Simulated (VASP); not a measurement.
A run of VASP 6.6.1 is set up as follows.

Contents of INCAR:

```
  PREC = Accurate
  ENCUT = 400
  EDIFF = 1E-8
  ISMEAR = -1
  SIGMA = 0.03
  LREAL = False
  LASPH = True
  NELM = 120
  ALGO = Normal
  ISIF = 2
  LWAVE = False
  LCHARG = False
  LEFG = True
  NBANDS = 18
  GGA_COMPAT = False
```

Contents of KPOINTS:

```
Automatic mesh
0
Gamma
  12 12 12
```

The input POSCAR:

```
ZnAg
1.0
    3.2191200000      0.0000000000      0.0000000000
    0.0000000000      3.2191200000      0.0000000000
    0.0000000000      0.0000000000      3.1560000000
Zn Ag
1 1
Direct
    0.5000000000      0.5000000000      0.5000000000
    0.0000000000      0.0000000000      0.0000000000
```

Potentials or basis: VASP PAW LDA potentials, release 64 (Zn, Ag).

Launch:

```sh
$ cat potpaw_LDA.64/Zn/POTCAR potpaw_LDA.64/Ag/POTCAR > POTCAR
$ mpirun -np 1 vasp_std > vasp.out
```

Question: Predict the band gap on the k mesh.

Answer: Zero (an odd number of electrons rules out a gap without spin polarisation).

Question: Predict the pressure.

Answer: -11.2 GPa.

Stress tensor (GPa, compression positive):
```
-11.47   0.00   0.00
  0.00 -11.47   0.00
  0.00   0.00 -10.57
```

Caveat: the cell differs from its parent crystal (equal xx and yy strain of +2 %); the cell stands under tension; without QUAD_EFG the Cq values of the log hold for a quadrupole moment of 1 mb, not for the nuclei.

Cost: the VASP run behind this (2 atoms in its input) took 61 s of wall time on one MPI rank of Intel Xeon 8481C. The host was shared with other jobs, which can slow a run.
